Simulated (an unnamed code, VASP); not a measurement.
**Two plane-wave programs on CoSi2**

```
Si Co
1.0
     3.61747    0.00000    0.00000
    -1.80873    3.13282    0.00000
     0.00000    0.00000   25.76401
Si Co
4 2
Cartesian
  0.0000 2.0885 14.8857
  1.8087 1.0443 16.5504
  3.6175 0.0000 18.0151
  0.0000 2.0885 19.6792
  3.6175 0.0000 15.6583
  1.8087 1.0443 18.9071
```

Alike in both runs: functional PBE; k mesh 12 × 12 × 1; occupations methfessel-paxton of order 1, width 0.1 eV; no spin polarisation.

The unnamed code relaxed the structure, and its values are those at the end. VASP's run is a single point on that final structure, the one shown.

```csv
,VASP,unnamed code
version,VASP 6.6.1,unnamed code
potentials or method,"VASP PAW PBE potentials, release 64 (Si, Co), cutoff 520 eV","scalar-relativistic, plane waves, PAW"
valence electrons in the cell,34,50
```

The unnamed code gave:

| Property | Result |
| --- | --- |
| gap on the k mesh at the Fermi level (eV) | none |
| rms of the force components (eV/Å) | 0.002 |

Problem. Estimate VASP's values.

Solution. gap on the k mesh at the Fermi level (eV): none; rms of the force components (eV/Å): 0.004.

A gap of «none» marks a metal or a gap that the smearing closes. VASP's potentials hold 34 valence electrons a cell and the unnamed code's 50, so a difference there can come from the potentials and not from the codes. The unnamed code's warnings: xc potential rough in thin density.

Time and hardware:

- unnamed code: 14 s of wall time on 4 threads of an Intel Xeon 6975P-C (Granite Rapids), started by `dft run input.yaml --threads 4 --pin off --max-ram 12288MiB --backend cpu --events-out ev --progress --plain --runs-dir out`.

Each time is that of a single run on a host shared with other jobs, which can slow it. The unnamed code's time covers its whole relaxation, of 4 steps. The unnamed code was a development build. These times show the scale of the cost.
